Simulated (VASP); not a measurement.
A run of VASP 6.6.1 is set up as follows.

INCAR

```
SYSTEM = B17P16
PREC = Accurate ; ENCUT = 520
EDIFF = 1E-7 ; ISMEAR = 0
SIGMA = 0.02 ; LREAL = Auto
LASPH = .True. ; NELM = 150
ALGO = Normal ; ISIF = 2
LWAVE = .False. ; LCHARG = .False.
ISPIN = 2 ; MAGMOM = 0 0 0 0 0 0 0 0 0 0 0 0 0 0 0 0 0.13 0 0 0 0 0 0 0 0 0 0 0 0 0 0 0 0
LORBIT = 11 ; GGA = PE
NBANDS = 92
```

File KPOINTS:

```
Automatic mesh
0
Gamma
  2 2 2
  0.5 0.5 0.5
```

Contents of POSCAR:

```
B17P16
1.0
    4.5481927936      4.5481927936     -4.5481927936
   -4.5481927936     -4.5481927936     -4.5481927936
   -4.5481927936      4.5481927936      4.5481927936
B P
17 16
Direct
    0.2590920292      0.5206328332      0.2746172066
    0.5034158849      0.2586694438      0.2535130001
    0.7473756400      0.0012805086      0.2480960133
    0.7520362824      0.5020324783      0.7510032347
   -0.0012174066      0.4998977843      0.5061701657
    0.2505016941      0.2516614954      0.4984625989
    0.5027157167      0.0057641576      0.5057618717
    0.7473762996      0.7480976850      0.5012777829
   -0.0039904861      0.7540800612      0.2540758610
    0.5043026107      0.4972171591     -0.0027850622
    0.7520348532      0.2510047511      0.0020286079
   -0.0153319138      0.2258128770      0.7258113606
    0.2505015842      0.9984646004      0.7516596493
    0.5034152253      0.7535150016      0.7586674876
   -0.0012200450      0.0061737708     -0.0001060861
    0.2590868623      0.7746208571      0.0206341297
    0.1794819475      0.6196844830      0.1196844603
    0.2360988306      0.4561479898     -0.0438492846
    0.5019262823      0.2484961723      0.0005976000
    0.7499024678      0.0020808265      0.0026076291
    0.7499034572      0.5026097406      0.5020775512
   -0.0049800000      0.5026973578      0.2537523259
    0.2507304663      0.2558541497      0.2487848584
    0.5078270876      0.0154920873      0.2606530888
    0.7435745698      0.7517814559      0.2517790146
   -0.0049807695      0.7537610334      0.0026946967
    0.5019262823      0.5005997114      0.7484936665
    0.7532777645      0.2534119709      0.7534093552
   -0.0032172119      0.2455299392      0.4913186625
    0.2501912411      0.0015783192      0.5015764730
    0.5078286266      0.7606556399      0.5154904610
   -0.0032179814     -0.0086797112      0.7455264440
    0.2507304663      0.7487870797      0.7558539525
```

Potentials or basis: VASP PAW PBE potentials, release 64 (B, P).

Run with:

```bash
$ cat potpaw_PBE.64/B/POTCAR potpaw_PBE.64/P/POTCAR > POTCAR
$ mpirun -np 1 vasp_std > vasp.out
```

Estimate the largest force.

0.013 eV/Å.

Predict the site moments.

B +0.02, +0.00, +0.01, +0.04, +0.20 (each value once); P +0.03, +0.00, +0.01, -0.00 (each value once) μB.

What does it give for the net moment?

1.00 μB per cell.

Stress tensor (GPa, compression positive):
```
 6.00 -1.56  1.56
-1.56  1.84 -1.14
 1.56 -1.14  1.84
```

The PBE single point behind this (33 atoms in its input) took 16 min of wall time on one MPI rank of virtual AMD Turin. The host was shared with other jobs.
